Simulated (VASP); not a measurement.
Set up this calculation in VASP 6.6.1, as the native input.

| Quantity | Value |
| --- | --- |
| Task | single point |
| Functional | PBE |
| Dispersion | D3(BJ) |
| Potentials or basis | VASP PAW PBE potentials, release 64 (C, H) |
| Cutoff | 520 eV |
| k mesh | 1 × 1 × 1 |
| Occupations | fermi-dirac, width 0.05 eV |
| Spin | no spin polarisation |
| Dipole correction | no |
| Further INCAR settings | LREAL = Auto; ALGO = Normal; EDIFF = 1e-06; NBANDS = 58 |

The structure of H4C lies in POSCAR:

```
H4C
1.0
    7.9581140000      0.0000000000      0.0000000000
    0.0000000000      7.9581140000      0.0000000000
    0.0000000000      0.0000000000      7.9581140000
C H
8 32
Direct
    0.2733561000      0.5209609000      0.0704759000
    0.6624302000      0.1838292000      0.4211334000
    0.9375682000      0.7534987000      0.3570150000
    0.6442322000      0.2488307000      0.8947742000
    0.9698614000      0.6821476000      0.8776705000
    0.3037186000      0.0055586000      0.1814132000
    0.3690562000      0.9013473000      0.6509860000
    0.1338164000      0.3912399000      0.5395978000
    0.3366442000      0.5394004000      0.1904885000
    0.1398972000      0.4993008000      0.0921092000
    0.3274058000      0.4126085000      0.0065475000
    0.2894773000      0.6325337000     -0.0072419000
    0.7069836000      0.2794803000      0.5083934000
    0.5304232000      0.2061640000      0.3924324000
    0.6764669000      0.0600689000      0.4780087000
    0.7358470000      0.1896037000      0.3056992000
    1.0491464000      0.8191993000      0.4015366000
    0.9238607000      0.6355063000      0.4251204000
    0.9501593000      0.7277219000      0.2231290000
    0.8271065000      0.8315672000      0.3782741000
    0.7159508000      0.3360489000      0.9722201000
    0.5908214000      0.1507510000      0.9739960000
    0.7268228000      0.1921635000      0.8014142000
    0.5433340000      0.3163593000      0.8314664000
    1.0651600000      0.7458441000      0.9525663000
    0.8784097000      0.6231536000      0.9607653000
    1.0293598000      0.5863905000      0.7999598000
    0.9065160000      0.7732023000      0.7973907000
    0.3633020000     -0.0792671000      0.2708718000
    0.1703364000     -0.0240270000      0.1723392000
    0.3622260000     -0.0092849000      0.0585108000
    0.3190098000      0.1348137000      0.2239309000
    0.4922013000      0.8414852000      0.6514926000
    0.2809763000      0.8239538000      0.5802709000
    0.3785455000      1.0247708000      0.5924622000
    0.3245017000      0.9151795000      0.7797183000
    0.2126935000      0.4696858000      0.6194294000
    0.0528609000      0.3133308000      0.6178590000
    0.2130233000      0.3110522000      0.4618505000
    0.0566880000      0.4708908000      0.4592525000
```

These files were run (other wordings do the same):

INCAR

```
  PREC = Accurate
  ENCUT = 520
  EDIFF = 1E-6
  ISMEAR = -1
  SIGMA = 0.05
  LREAL = Auto
  LASPH = True
  NELM = 120
  ALGO = Normal
  ISIF = 2
  LWAVE = False
  LCHARG = True
  GGA = PE
  IVDW = 12
  LELF = True
  LVHAR = True
  NBANDS = 58
  GGA_COMPAT = False
```

KPOINTS

```
Automatic mesh
0
Gamma
  1 1 1
```

Potentials or basis: VASP PAW PBE potentials, release 64 (C, H).

The run is started by

```sh
$ cat potpaw_PBE.64/C/POTCAR potpaw_PBE.64/H/POTCAR > POTCAR
$ mpirun -np 1 vasp_gam > vasp.out
```

Results of the run:

- Pressure: 0.8 GPa
- Largest force: 0.257 eV/Å
- Band gap on the k mesh: 7.20 eV
- Dispersion energy per atom: -0.026 eV

Caveat: the k points lie up to 0.79 Å⁻¹ apart.

Run time: 88 s on 1 thread of Intel Xeon 8481C (shared host), peak memory 0.5 GiB.
